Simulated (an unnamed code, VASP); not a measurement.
# TlCl: VASP beside the unnamed code

Contents of POSCAR:

```
TlCl
1.0
    3.8388256287      0.0000000000      0.0000000000
    0.0000000000      3.8388256287      0.0000000000
    0.0000000000      0.0000000000      3.8388256287
Tl Cl
1 1
Direct
    0.0000000000      0.0000000000      0.0000000000
    0.5000000000      0.5000000000      0.5000000000
```

File INCAR.step1:

```
  PREC = Accurate
  ENCUT = 400
  EDIFF = 1E-5
  ISMEAR = 0
  SIGMA = 0.01
  LREAL = F
  LASPH = T
  NELM = 120
  ALGO = Normal
  ISIF = 2
  LWAVE = T
  NBANDS = 17
  GGA = PE
  GGA_COMPAT = F
```

Contents of INCAR.step2:

```
  PREC = Accurate
  ENCUT = 400
  EDIFF = 1E-6
  ISMEAR = 0
  SIGMA = 0.01
  LREAL = F
  LASPH = T
  NELM = 120
  ALGO = Normal
  ISIF = 2
  LWAVE = F
  LCHARG = T
  GGA = PE
  LHFCALC = T
  HFSCREEN = 0.2079
  PRECFOCK = Normal
  LELF = T
  LVHAR = T
  NBANDS = 17
  ISTART = 1
  GGA_COMPAT = F
```

Contents of KPOINTS:

```
Automatic mesh
0
Gamma
  4 4 4
```

Input for the unnamed code:

```yaml
crystal:
  lattice:
    - [3.8388256287, 0.0, 0.0]
    - [0.0, 3.8388256287, 0.0]
    - [0.0, 0.0, 3.8388256287]
  atoms:
    - { symbol: Tl, position: [0.0, 0.0, 0.0] }
    - { symbol: Cl, position: [0.5, 0.5, 0.5] }
kpoints:
  mp_grid: { grid: [4, 4, 4] }
  band_path:
    path:
      - [0.0, 0.0, 0.0]
      - [0.0, 0.5, 0.0]
      - [0.5, 0.5, 0.0]
      - [0.5, 0.5, 0.5]
      - [0.0, 0.0, 0.5]
    npoints: 1
hamiltonian:
  xc: hse06
scf:
  occupations: { method: fixed }
  n_extra_bands: 4
output:
  forces: true
  stress: true
  eigenvalues: true
```

Alike in both runs: task single point; functional HSE06; k mesh 4 × 4 × 4; no spin polarisation.

|  | VASP | unnamed code |
| --- | --- | --- |
| version | VASP 6.6.1 | unnamed code |
| potentials or method | VASP PAW PBE potentials, release 64 (Tl_d, Cl) | plane waves, PAW |
| plane-wave cutoff (eV) | 400 | 420 |
| occupations | gaussian, width 0.01 eV | fixed |
| valence electrons in the cell | 20 | 20 |

|  | VASP | unnamed code | unnamed code less VASP |
| --- | --- | --- | --- |
| gap on the k mesh at the Fermi level (eV) | 2.85 | 2.85 | -0.005 |
| pressure (GPa) | 0.8 | 0.9 | +0.11 |

The unnamed code's warnings: stress exchange threshold loose, stress scf threshold loose.

Spin-orbit coupling is off throughout.

Time and hardware:

|  | VASP | unnamed code |
| --- | --- | --- |
| wall time | not given | 20 s |
| run on | 1 core | 2 threads |
| processor | AMD EPYC 7R13 (Zen 3) | Intel Xeon Platinum 8488C (Sapphire Rapids) |
| launch command | `mpirun -np 1 vasp_std > vasp.out` | `dft run input.yaml --threads 2 --pin off --max-ram 2211MiB --backend cpu --events-out ev --progress --plain --runs-dir out` |

Each time is that of a single run on a shared host, so it is rough. A time includes anything else that the run computed. The unnamed code was a development build.
